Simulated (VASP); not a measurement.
# Pd (Fm-3m) in VASP: single point with LDA

Aim: the single point of Pd with LDA.

All numbers are computed with VASP 6.6.1; they aren't measurements. Logs are shortened: lines on timing, memory, paths and dates and some standing lists are left out, and cuts for length are marked.

## (1) The cell of the first run

It takes space group Fm-3m (No. 225, cubic). The conventional cell has a = 3.839 Å, b = 3.839 Å, c = 3.839 Å, α = 90.00°, β = 90.00°, γ = 90.00°. Pd (site symmetry m-3m) has 12 Pd at 2.71 Å within 3.6 Å.

## (2) Single point, LDA

INCAR

```
ALGO = Normal
EDIFF = 1E-6
ENCUT = 500
GGA = CA
GGA_COMPAT = False
ISIF = 2
ISMEAR = 0
LASPH = True
LCHARG = False
LREAL = False
LWAVE = False
NBANDS = 11
NELM = 120
PREC = Accurate
SIGMA = 0.1
```

KPOINTS

```
k-points
0
Gamma
  18 18 18
```

POSCAR

```
Pd
1.0
    0.0000000000      1.9193171687      1.9193171687
    1.9193171687      0.0000000000      1.9193171687
    1.9193171687      1.9193171687      0.0000000000
Pd
1
Direct
    0.0000000000      0.0000000000      0.0000000000
```

Potentials or basis: VASP PAW LDA potentials, release 64 (Pd).

Started as:

```bash
$ cat potpaw_LDA.64/Pd/POTCAR > POTCAR
$ mpirun -np 1 vasp_std > vasp.out
```

OUTCAR:

```text
EDIFF = 1E-6
   ENCUT = 500
   GGA = CA
   ISIF = 2
   ISMEAR = 0
   LASPH = True
   LREAL = False
   NELM = 120
   PREC = Accurate

 ion  position               nearest neighbor table
   1  0.000  0.000  0.000-

  LATTYP: Found a face centered cubic cell.
 ALAT       =     3.8386343374

  Lattice vectors:

 A1 = (   0.0000000000,   1.9193171687,   1.9193171687)
 A2 = (   1.9193171687,   0.0000000000,   1.9193171687)
 A3 = (   1.9193171687,   1.9193171687,   0.0000000000)

Analysis of symmetry for initial positions (statically):
=====================================================================
 Subroutine PRICEL returns:
 Original cell was already a primitive cell.

 Routine SETGRP: Setting up the symmetry group for a
 face centered cubic supercell.

 Subroutine GETGRP returns: Found 48 space group operations
 (whereof 48 operations were pure point group operations)
 out of a pool of 48 trial point group operations.

The static configuration has the point symmetry O_h .

Analysis of symmetry for dynamics (positions and initial velocities):
=====================================================================
 Subroutine PRICEL returns:
 Original cell was already a primitive cell.

 Routine SETGRP: Setting up the symmetry group for a
 face centered cubic supercell.

 Subroutine GETGRP returns: Found 48 space group operations
 (whereof 48 operations were pure point group operations)
 out of a pool of 48 trial point group operations.

The dynamic configuration has the point symmetry O_h .

 Subroutine INISYM returns: Found 48 space group operations
 (whereof 48 operations are pure point group operations),
 and found     1 'primitive' translations

----------------------------------------------------------------------------------------

                                     Primitive cell

  volume of cell :      14.1407

  direct lattice vectors                    reciprocal lattice vectors
     0.000000000  1.919317169  1.919317169    -0.260509315  0.260509315  0.260509315
     1.919317169  0.000000000  1.919317169     0.260509315 -0.260509315  0.260509315
     1.919317169  1.919317169  0.000000000     0.260509315  0.260509315 -0.260509315

  length of vectors
     2.714324370  2.714324370  2.714324370     0.451215369  0.451215369  0.451215369

  position of ions in fractional coordinates (direct lattice)
     0.000000000  0.000000000  0.000000000

  ion indices of the primitive-cell ions
   primitive index   ion index
                 1           1

----------------------------------------------------------------------------------------

 KPOINTS: k-points

Automatic generation of k-mesh.
 Grid dimensions read from file:
 generate k-points for:   18   18   18

 Generating k-lattice:

  Cartesian coordinates                     Fractional coordinates (reciprocal lattice)
    -0.014472740  0.014472740  0.014472740     0.055555556  0.000000000  0.000000000
     0.014472740 -0.014472740  0.014472740     0.000000000  0.055555556  0.000000000
     0.014472740  0.014472740 -0.014472740     0.000000000  0.000000000  0.055555556

  Length of vectors
     0.025067520  0.025067520  0.025067520

  Shift w.r.t. Gamma in fractional coordinates (k-lattice)
     0.000000000  0.000000000  0.000000000

 Subroutine IBZKPT returns following result:
 ===========================================

 Found    195 irreducible k-points:

 Following reciprocal coordinates:
            Coordinates               Weight
  0.000000  0.000000  0.000000      1.000000
  0.055556  0.000000  0.000000      8.000000
  0.111111  0.000000  0.000000      8.000000
  0.166667  0.000000  0.000000      8.000000
  0.222222  0.000000  0.000000      8.000000
  0.277778  0.000000  0.000000      8.000000
[... 16 lines left out ...]
 -0.277778  0.055556  0.000000     24.000000
 -0.222222  0.055556  0.000000     24.000000
 [... further k-points ...]
   k-points           NKPTS =    195   k-points in BZ     NKDIM =    195   number of bands    NBANDS=     11
   number of dos      NEDOS =    301   number of ions     NIONS =      1
   total plane-waves  NPLWV =   8000
   dimension x,y,z NGX =    20 NGY =   20 NGZ =   20
   dimension x,y,z NGXF=    40 NGYF=   40 NGZF=   40
   ions per type =               1
   NGX,Y,Z   is equivalent  to a cutoff of  12.25, 12.25, 12.25 a.u.
   NGXF,Y,Z  is equivalent  to a cutoff of  24.50, 24.50, 24.50 a.u.
 SYSTEM =  unknown system
   PREC   = accura    normal or accurate (medium, high low for compatibility)
   ISTART =      0    job   : 0-new  1-cont  2-samecut
   ICHARG =      2    charge: 1-file 2-atom 10-const
   ISPIN  =      1    spin polarized calculation?
   LNONCOLLINEAR =      F non collinear calculations
   LSORBIT =      F    spin-orbit coupling
   LASPH  =      T    aspherical Exc in radial PAW
   ENCUT  =  500.0 eV  36.75 Ry    6.06 a.u.   4.95  4.95  4.95*2*pi/ulx,y,z
   NELM   =    120;   NELMIN=  2; NELMDL= -5     # of ELM steps
   EDIFF  = 0.1E-05   stopping-criterion for ELM
   LREAL  =      F    real-space projection
   EDIFFG = 0.1E-04   stopping-criterion for IOM
   NSW    =      0    number of steps for IOM
   IBRION =     -1    ionic relax: 0-MD 1-quasi-New 2-CG
   NFREE  =      0    steps in history (QN), initial steepest desc. (CG)
   ISIF   =      2    stress and relaxation
   ISYM   =      2    0-nonsym 1-usesym 2-fastsym
   POTIM  = 0.5000    time-step for ionic-motion
   TEBEG  =    0.0;   TEEND  =   0.0 temperature during run
   PSTRESS=    0.0 pullay stress
   NELECT =      10.0000    total number of electrons
   NUPDOWN=      -1.0000    fix difference up-down
   EMIN   =  10.00;   EMAX   =-10.00  energy-range for DOS
   EFERMI =   0.00;   METHOD = LEGACY
   ISMEAR =     0;   SIGMA  =   0.10  broadening in eV -4-tet -1-fermi 0-gaus
   EFERMI_NEDOS =   21; number of points for ismear=-14 and -15
   IALGO  =     38    algorithm
   IMIX   =      4    mixing-type and parameters
     AMIX     =   0.40;   BMIX     =  1.00
     AMIX_MAG =   1.60;   BMIX_MAG =  1.00
  volume/ion in A,a.u.               =      14.14        95.43
  Fermi-wavevector in a.u.,A,eV,Ry     =   1.458539  2.756239 28.944169  2.127336
  Thomas-Fermi vector in A             =   2.575212
   LORBIT       =      0    0 simple, 1 ext, 2 COOP (PROOUT), +10 PAW based schemes
   GGA     = CA    functional components
   LHFCALC =     F    Hartree Fock is set to
   AEXX    =    0.0000 exact exchange contribution
   IVDW    =     0    specifies the selected vdW correction
   LEPSILON=     F    determine dielectric tensor
   LRPA    =     F    only Hartree local field effects (RPA)
 non-spin polarized calculation
 Gauss-broadening in eV      SIGMA  =   0.10
  energy-cutoff  :      500.00
  volume of cell :       14.14
 maximum number of plane-waves:       370
   NGX =  9   NGY =  9   NGZ =  9

 number of electron      10.0000005 magnetization

 Free energy of the ion-electron system (eV)
  ---------------------------------------------------
  ext. energy  EPLUGINS =         0.00000000
  ---------------------------------------------------
  free energy    TOTEN  =        -6.50352990 eV

  energy without entropy =       -6.49249850  energy(sigma->0) =       -6.49801420

 E-fermi :  10.3387     XC(G=0): -13.7764

 val. band max:       10.3368233145   @ k =  -0.4444   0.3889   0.1111
 cond. band min:      10.3424128479   @ k =   0.5000   0.1111   0.0000
 fundamental gap:      0.0055895334
 Fermi energy:        10.3386623381

 k-point     1 :       0.0000    0.0000    0.0000
  band No.  band energies     occupation
      1       2.7626      2.00000
      2       7.2624      2.00000
      3       7.2624      2.00000
      4       7.2624      2.00000
      5       9.0262      2.00000
      6       9.0262      2.00000
      7      27.4703      0.00000
      8      32.4345      0.00000
      9      32.4345      0.00000
     10      32.4345      0.00000
     11      35.9522      0.00000

 k-point     2 :       0.0556    0.0000    0.0000
  band No.  band energies     occupation
      1       2.8795      2.00000
      2       7.2184      2.00000
      3       7.3046      2.00000
      4       7.3046      2.00000
      5       9.0050      2.00000
      6       9.0050      2.00000
      7      27.6077      0.00000
      8      31.6902      0.00000
      9      32.5792      0.00000
     10      32.5792      0.00000
     11      35.9722      0.00000

 k-point     3 :       0.1111    0.0000    0.0000
  band No.  band energies     occupation
      1       3.2167      2.00000
      2       7.1087      2.00000
      3       7.4149      2.00000
      4       7.4149      2.00000
      5       8.9602      2.00000
      6       8.9602      2.00000
      7      27.9372      0.00000
      8      30.1564      0.00000
      9      32.9928      0.00000
     10      32.9928      0.00000
     11      35.9858      0.00000

 k-point     4 :       0.1667    0.0000    0.0000
  band No.  band energies     occupation
      1       3.7234      2.00000
      2       7.0059      2.00000
      3       7.5392      2.00000
      4       7.5392      2.00000
      5       8.9512      2.00000
      6       8.9512      2.00000
      7      27.8172      0.00000
      8      28.8708      0.00000
      9      33.6056      0.00000
     10      33.6056      0.00000
     11      36.0458      0.00000

 k-point     5 :       0.2222    0.0000    0.0000
  band No.  band energies     occupation
      1       4.2736      2.00000
      2       7.0590      2.00000
      3       7.5945      2.00000
      4       7.5945      2.00000
      5       9.0634      2.00000
      6       9.0634      2.00000
      7      26.1382      0.00000
      8      28.7577      0.00000
      9      34.2409      0.00000
     10      34.2409      0.00000
     11      35.9740      0.00000
[... 211 lines left out ...]
 k-point    21 :      -0.3889    0.0556    0.0000
  band No.  band energies     occupation
      1       4.7800      2.00000
      2       7.2474      2.00000
      3       7.3485      2.00000
      4       9.2508      2.00000
      5       9.9448      2.00000
      6      10.9956      0.00000
      7      19.5967      0.00000
      8      27.2573      0.00000
      9      31.2595      0.00000
     10      32.6285      0.00000
     11      35.9777      0.00000

 k-point    22 :      -0.3333    0.0556    0.0000
  band No.  band energies     occupation
      1       4.8382      2.00000
      2       7.3591      2.00000
      3       7.4490      2.00000
      4       8.4415      2.00000
      5       9.5801      2.00000
      6      10.3435      0.94568
      7      21.4698      0.00000
      8      27.7085      0.00000
      9      31.7896      0.00000
     10      33.8751      0.00000
     11      35.9660      0.00000

 k-point    23 :      -0.2778    0.0556    0.0000
  band No.  band energies     occupation
      1       4.8053      2.00000
      2       7.4181      2.00000
      3       7.5688      2.00000
      4       7.6472      2.00000
      5       9.1945      2.00000
      6       9.8448      2.00000
      7      23.5156      0.00000
      8      28.2526      0.00000
      9      32.4776      0.00000
     10      35.4271      0.00000
     11      35.7041      0.00000

 k-point    24 :      -0.2222    0.0556    0.0000
  band No.  band energies     occupation
      1       4.5263      2.00000
      2       7.0164      2.00000
      3       7.6147      2.00000
      4       7.6519      2.00000
      5       8.8852      2.00000
      6       9.4543      2.00000
      7      25.5526      0.00000
      8      28.6776      0.00000
      9      32.9290      0.00000
     10      35.1932      0.00000
     11      35.6958      0.00000

 [... further k-points ...]

------------------------ aborting loop because EDIFF is reached ----------------------------------------

  FORCE on cell =-STRESS in cart. coord.  units (eV):
  Direction    XX          YY          ZZ          XY          YZ          ZX
  --------------------------------------------------------------------------------------
  -------------------------------------------------------------------------------------
  Total        0.0345308      0.0345308      0.0345308      0.0000000      0.0000000      0.0000000
  in kB        3.9124368      3.9124368      3.9124368      0.0000000      0.0000000      0.0000000
  external PRESSURE =       3.9124368 kB  Pullay stress =       0.0000000 kB

 VOLUME and BASIS-vectors are now :
 -----------------------------------------------------------------------------
  energy-cutoff  :      500.00
  volume of cell :       14.14
      direct lattice vectors                 reciprocal lattice vectors
     0.000000000  1.919317169  1.919317169    -0.260509315  0.260509315  0.260509315
     1.919317169  0.000000000  1.919317169     0.260509315 -0.260509315  0.260509315
     1.919317169  1.919317169  0.000000000     0.260509315  0.260509315 -0.260509315

 POSITION                                       TOTAL-FORCE (eV/Angst)
 -----------------------------------------------------------------------------------
      0.00000      0.00000      0.00000        -0.000000     -0.000000     -0.000000
 -----------------------------------------------------------------------------------
    total drift:                                0.000000     -0.000000     -0.000000

  FREE ENERGIE OF THE ION-ELECTRON SYSTEM (eV)
  ---------------------------------------------------
  free  energy   TOTEN  =        -6.5035298994 eV

  energy  without entropy=       -6.4924985002  energy(sigma->0) =       -6.49801420
```

Wall time 28 s (1 thread of Intel Xeon 8481C, shared host); peak memory 0.14 GiB.

Results:

```yaml
Free_energy: -6.5035 eV
Pressure: 0.4 GPa
Band_gap_on_the_k_mesh: zero (bands 5 and 6 overlap by 1.71 eV)
```
